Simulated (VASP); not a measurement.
# Rh (Cmce) in VASP: single point with PBEsol

Aim: the single point of Rh with PBEsol.

Everything below comes from runs of VASP 6.6.1. Logs are shortened: lines on timing, memory, paths and dates and some standing lists are left out, and cuts for length are marked.

## 1. The cell of the first run

The structure is orthorhombic, space group Cmce (No. 64). Conventional cell: a = 4.091 Å, b = 6.933 Å, c = 4.096 Å, α = 90.00°, β = 90.00°, γ = 90.00°. Within 2.9 Å of Rh (site symmetry m) lie 7 Rh at 2.21 to 2.53 Å.

## 2. Single point, PBEsol

Contents of INCAR:

```
ALGO = Fast
EDIFF = 1E-7
ENCUT = 520
GGA = PS
ISIF = 2
ISMEAR = 0
LASPH = T
LCHARG = F
LREAL = F
LWAVE = F
NBANDS = 38
NELM = 100
PREC = Accurate
SIGMA = 0.1
```

Contents of KPOINTS:

```
k-points
0
Gamma
  6 6 4
```

Contents of POSCAR:

```
Rh
1.0
    2.0453516453     -3.4664917326      0.0000000000
    2.0453516453      3.4664917326      0.0000000000
    0.0000000000      0.0000000000      4.0961446234
Rh
4
Direct
    0.1525000000      0.8475000000      0.0785000000
    0.6525000000      0.3475000000      0.4215000000
    0.8475000000      0.1525000000      0.9215000000
    0.3475000000      0.6525000000      0.5785000000
```

Potentials or basis: VASP PAW PBE potentials, release 64 (Rh_pv).

Command:

```
$ cat potpaw_PBE.64/Rh_pv/POTCAR > POTCAR
$ mpirun -np 1 vasp_std > vasp.out
```

OUTCAR:

```text
EDIFF = 1E-7
   ENCUT = 520
   GGA = PS
   ISIF = 2
   ISMEAR = 0
   LASPH = T
   LREAL = F
   NELM = 100
   PREC = Accurate

 ion  position               nearest neighbor table
   1  0.153  0.847  0.078-   3 2.21   4 2.45   4 2.45   2 2.48   2 2.48   3 2.53   3 2.53
   2  0.653  0.347  0.422-   4 2.21   3 2.45   3 2.45   1 2.48   1 2.48   4 2.53   4 2.53
   3  0.847  0.153  0.922-   1 2.21   2 2.45   2 2.45   4 2.48   4 2.48   1 2.53   1 2.53
   4  0.347  0.653  0.578-   2 2.21   1 2.45   1 2.45   3 2.48   3 2.48   2 2.53   2 2.53

  LATTYP: Found a base centered orthorhombic cell.
 ALAT       =     4.0907032906
 B/A-ratio  =     1.6948145521
 C/A-ratio  =     1.0013301705

  Lattice vectors:

 A1 = (   2.0453516453,  -3.4664917326,   0.0000000000)
 A2 = (   2.0453516453,   3.4664917326,   0.0000000000)
 A3 = (   0.0000000000,   0.0000000000,   4.0961446234)

Analysis of symmetry for initial positions (statically):
=====================================================================
 Subroutine PRICEL returns:
 Original cell was already a primitive cell.

 Routine SETGRP: Setting up the symmetry group for a
 base centered orthorhombic supercell.

 Subroutine GETGRP returns: Found  8 space group operations
 (whereof  4 operations were pure point group operations)
 out of a pool of  8 trial point group operations.

The static configuration has the point symmetry C_2h.
 The point group associated with its full space group is D_2h.

Analysis of symmetry for dynamics (positions and initial velocities):
=====================================================================
 Subroutine PRICEL returns:
 Original cell was already a primitive cell.

 Routine SETGRP: Setting up the symmetry group for a
 base centered orthorhombic supercell.

 Subroutine GETGRP returns: Found  8 space group operations
 (whereof  4 operations were pure point group operations)
 out of a pool of  8 trial point group operations.

The dynamic configuration has the point symmetry C_2h.
 The point group associated with its full space group is D_2h.

 Subroutine INISYM returns: Found  8 space group operations
 (whereof  4 operations are pure point group operations),
 and found     1 'primitive' translations

----------------------------------------------------------------------------------------

                                     Primitive cell

  volume of cell :      58.0849

  direct lattice vectors                    reciprocal lattice vectors
     2.045351645 -3.466491733  0.000000000     0.244456742 -0.144238048  0.000000000
     2.045351645  3.466491733  0.000000000     0.244456742  0.144238048  0.000000000
     0.000000000  0.000000000  4.096144623     0.000000000  0.000000000  0.244132005

  length of vectors
     4.024925873  4.024925873  4.096144623     0.283837477  0.283837477  0.244132005

  position of ions in fractional coordinates (direct lattice)
     0.152500000  0.847500000  0.078500000
     0.652500000  0.347500000  0.421500000
     0.847500000  0.152500000  0.921500000
     0.347500000  0.652500000  0.578500000

  ion indices of the primitive-cell ions
   primitive index   ion index
                 1           1
                 2           2
                 3           3
                 4           4

----------------------------------------------------------------------------------------

 KPOINTS: k-points

Automatic generation of k-mesh.
 Grid dimensions read from file:
 generate k-points for:    6    6    4

 Generating k-lattice:

  Cartesian coordinates                     Fractional coordinates (reciprocal lattice)
     0.040742790 -0.024039675  0.000000000     0.166666667 -0.000000000  0.000000000
     0.040742790  0.024039675  0.000000000    -0.000000000  0.166666667  0.000000000
     0.000000000  0.000000000  0.061033001     0.000000000  0.000000000  0.250000000

  Length of vectors
     0.047306246  0.047306246  0.061033001

  Shift w.r.t. Gamma in fractional coordinates (k-lattice)
     0.000000000  0.000000000  0.000000000

 Subroutine IBZKPT returns following result:
 ===========================================

 Found     39 irreducible k-points:

 Following reciprocal coordinates:
            Coordinates               Weight
  0.000000  0.000000  0.000000      1.000000
  0.166667 -0.000000  0.000000      4.000000
  0.333333  0.000000  0.000000      4.000000
  0.500000  0.000000  0.000000      2.000000
  0.166667  0.166667  0.000000      2.000000
  0.333333  0.166667  0.000000      4.000000
[... 16 lines left out ...]
  0.333333  0.333333  0.250000      4.000000
  0.500000  0.333333  0.250000      8.000000
 [... further k-points ...]
   k-points           NKPTS =     39   k-points in BZ     NKDIM =     39   number of bands    NBANDS=     38
   number of dos      NEDOS =    301   number of ions     NIONS =      4
   total plane-waves  NPLWV =  27000
   dimension x,y,z NGX =    30 NGY =   30 NGZ =   30
   dimension x,y,z NGXF=    60 NGYF=   60 NGZF=   60
   ions per type =               4
   NGX,Y,Z   is equivalent  to a cutoff of  12.39, 12.39, 12.18 a.u.
   NGXF,Y,Z  is equivalent  to a cutoff of  24.78, 24.78, 24.35 a.u.
 SYSTEM =  unknown system
   PREC   = accura    normal or accurate (medium, high low for compatibility)
   ISTART =      0    job   : 0-new  1-cont  2-samecut
   ICHARG =      2    charge: 1-file 2-atom 10-const
   ISPIN  =      1    spin polarized calculation?
   LNONCOLLINEAR =      F non collinear calculations
   LSORBIT =      F    spin-orbit coupling
   LASPH  =      T    aspherical Exc in radial PAW
   ENCUT  =  520.0 eV  38.22 Ry    6.18 a.u.   7.48  7.48  7.62*2*pi/ulx,y,z
   NELM   =    100;   NELMIN=  2; NELMDL= -5     # of ELM steps
   EDIFF  = 0.1E-06   stopping-criterion for ELM
   LREAL  =      F    real-space projection
   EDIFFG = 0.1E-05   stopping-criterion for IOM
   NSW    =      0    number of steps for IOM
   IBRION =     -1    ionic relax: 0-MD 1-quasi-New 2-CG
   NFREE  =      0    steps in history (QN), initial steepest desc. (CG)
   ISIF   =      2    stress and relaxation
   ISYM   =      2    0-nonsym 1-usesym 2-fastsym
   POTIM  = 0.5000    time-step for ionic-motion
   TEBEG  =    0.0;   TEEND  =   0.0 temperature during run
   PSTRESS=    0.0 pullay stress
   NELECT =      60.0000    total number of electrons
   NUPDOWN=      -1.0000    fix difference up-down
   EMIN   =  10.00;   EMAX   =-10.00  energy-range for DOS
   EFERMI =   0.00;   METHOD = LEGACY
   ISMEAR =     0;   SIGMA  =   0.10  broadening in eV -4-tet -1-fermi 0-gaus
   EFERMI_NEDOS =   21; number of points for ismear=-14 and -15
   IALGO  =     68    algorithm
   IMIX   =      4    mixing-type and parameters
     AMIX     =   0.40;   BMIX     =  1.00
     AMIX_MAG =   1.60;   BMIX_MAG =  1.00
  volume/ion in A,a.u.               =      14.52        97.99
  Fermi-wavevector in a.u.,A,eV,Ry     =   1.654896  3.127300 37.262025  2.738682
  Thomas-Fermi vector in A             =   2.743085
   LORBIT       =      0    0 simple, 1 ext, 2 COOP (PROOUT), +10 PAW based schemes
   GGA     = PS    functional components
   LHFCALC =     F    Hartree Fock is set to
   AEXX    =    0.0000 exact exchange contribution
   IVDW    =     0    specifies the selected vdW correction
   LEPSILON=     F    determine dielectric tensor
   LRPA    =     F    only Hartree local field effects (RPA)
 non-spin polarized calculation
 RMM-DIIS sequential band-by-band and
 Gauss-broadening in eV      SIGMA  =   0.10
  energy-cutoff  :      520.00
  volume of cell :       58.08
 maximum number of plane-waves:      1581
 NGX is ok and might be reduce to    30

 number of electron      59.9999988 magnetization

 Free energy of the ion-electron system (eV)
  ---------------------------------------------------
  ext. energy  EPLUGINS =         0.00000000
  ---------------------------------------------------
  free energy    TOTEN  =       -29.08338486 eV

  energy without entropy =      -29.06583445  energy(sigma->0) =      -29.07460966

 E-fermi :  11.1128     XC(G=0): -13.6559

 val. band max:       11.1037348385   @ k =   0.5000   0.5000   0.0000
 cond. band min:      11.1459501414   @ k =   0.1667  -0.0000   0.0000
 fundamental gap:      0.0422153029
 Fermi energy:        11.1127803500

 k-point     1 :       0.0000    0.0000    0.0000
  band No.  band energies     occupation
      1     -36.7652      2.00000
      2     -36.5137      2.00000
      3     -36.2916      2.00000
      4     -36.2738      2.00000
      5     -35.9125      2.00000
      6     -35.9005      2.00000
[... 30 lines left out ...]
     37      18.9463      0.00000
     38      20.5748      0.00000

 k-point     2 :       0.1667   -0.0000    0.0000
  band No.  band energies     occupation
      1     -36.7522      2.00000
      2     -36.5268      2.00000
      3     -36.2761      2.00000
      4     -36.2527      2.00000
      5     -36.0694      2.00000
      6     -35.7386      2.00000
[... 30 lines left out ...]
     37      18.0716      0.00000
     38      19.6464      0.00000

 k-point     3 :       0.3333    0.0000    0.0000
  band No.  band energies     occupation
      1     -36.7117      2.00000
      2     -36.5754      2.00000
      3     -36.2780      2.00000
      4     -36.2003      2.00000
      5     -36.1182      2.00000
      6     -35.7505      2.00000
[... 30 lines left out ...]
     37      17.9868      0.00000
     38      18.9681      0.00000

 k-point     4 :       0.5000    0.0000    0.0000
  band No.  band energies     occupation
      1     -36.6468      2.00000
      2     -36.6468      2.00000
      3     -36.2605      2.00000
      4     -36.2605      2.00000
      5     -35.9357      2.00000
      6     -35.9357      2.00000
[... 30 lines left out ...]
     37      18.1238      0.00000
     38      18.1238      0.00000
[... 703 lines left out ...]
      4     -36.0826      2.00000
      5     -35.9823      2.00000
      6     -35.9424      2.00000
[... 30 lines left out ...]
     37      20.0984      0.00000
     38      21.8059      0.00000

 k-point    23 :       0.3333    0.3333    0.2500
  band No.  band energies     occupation
      1     -36.6914      2.00000
      2     -36.6474      2.00000
      3     -36.2442      2.00000
      4     -36.1180      2.00000
      5     -36.0348      2.00000
      6     -35.8432      2.00000
[... 30 lines left out ...]
     37      17.1065      0.00000
     38      17.9027      0.00000

 k-point    24 :       0.5000    0.3333    0.2500
  band No.  band energies     occupation
      1     -36.6498      2.00000
      2     -36.6366      2.00000
      3     -36.2867      2.00000
      4     -36.1716      2.00000
      5     -35.9510      2.00000
      6     -35.8513      2.00000
[... 30 lines left out ...]
     37      18.1629      0.00000
     38      19.7782      0.00000

 [... further k-points ...]

------------------------ aborting loop because EDIFF is reached ----------------------------------------

  FORCE on cell =-STRESS in cart. coord.  units (eV):
  Direction    XX          YY          ZZ          XY          YZ          ZX
  --------------------------------------------------------------------------------------
  -------------------------------------------------------------------------------------
  Total        7.5136196     15.4592446     12.2933995      0.0000000      0.0000000      0.0000000
  in kB      207.2508662    426.4178931    339.0932505      0.0000000      0.0000000      0.0000000
  external PRESSURE =     324.2540033 kB  Pullay stress =       0.0000000 kB

 VOLUME and BASIS-vectors are now :
 -----------------------------------------------------------------------------
  energy-cutoff  :      520.00
  volume of cell :       58.08
      direct lattice vectors                 reciprocal lattice vectors
     2.045351645 -3.466491733  0.000000000     0.244456742 -0.144238048  0.000000000
     2.045351645  3.466491733  0.000000000     0.244456742  0.144238048  0.000000000
     0.000000000  0.000000000  4.096144623     0.000000000  0.000000000  0.244132005

 POSITION                                       TOTAL-FORCE (eV/Angst)
 -----------------------------------------------------------------------------------
      2.04535      2.40921      0.32155         0.000000     -0.705433     -0.404043
      2.04535     -1.05728      1.72652         0.000000     -0.705433      0.404043
      2.04535     -2.40921      3.77460         0.000000      0.705433      0.404043
      2.04535      1.05728      2.36962         0.000000      0.705433     -0.404043
 -----------------------------------------------------------------------------------
    total drift:                               -0.000000     -0.000000      0.000000

  FREE ENERGIE OF THE ION-ELECTRON SYSTEM (eV)
  ---------------------------------------------------
  free  energy   TOTEN  =       -29.0833848609 eV

  energy  without entropy=      -29.0658344526  energy(sigma->0) =      -29.07460966
```

Wall time 41 s (1 thread of AMD EPYC 9R45 (Zen 5), shared host); peak memory 0.17 GiB.

What came out:

| Item | Value |
| --- | --- |
| Free energy | -29.0834 eV |
| Pressure | 32.4 GPa |
| Largest force | 0.813 eV/Å |
| Band gap on the k mesh | zero (bands 30 and 31 overlap by 0.34 eV) |

Forces in eV/Å, atoms in the order of the input:
```
Rh   0.000 -0.705 -0.404
Rh   0.000 -0.705  0.404
Rh   0.000  0.705  0.404
Rh   0.000  0.705 -0.404
```

Levels at points of the mesh, in eV from the Fermi level:
```
           k point  band 27  band 28  band 29  band 30  band 31  band 32  band 33  band 34
(0.00, 0.00, 0.00)    -1.90    -1.40    -1.30     0.10     0.28     1.08     1.09     4.63
(0.50, 0.00, 0.00)    -0.87    -0.87    -0.68    -0.68    -0.03    -0.03     1.07     1.07
(0.50, 0.50, 0.00)    -1.42    -0.78    -0.23    -0.17    -0.01     0.50     1.03     1.48
(0.00, 0.00, 0.50)    -2.15    -2.15    -0.83    -0.83     0.45     0.45     0.83     0.83
(0.50, 0.00, 0.50)    -1.14    -1.14    -0.15    -0.15     0.35     0.35     1.36     1.36
(0.50, 0.50, 0.50)    -1.61    -1.61    -0.06    -0.06     0.39     0.39     1.50     1.50
```

Caveat: the k points lie up to 0.38 Å⁻¹ apart; the PAW data sets were made with another functional, which shifts forces and pressure a little.

The gap in the log of VASP goes by the Fermi energy; the results here count the filled bands.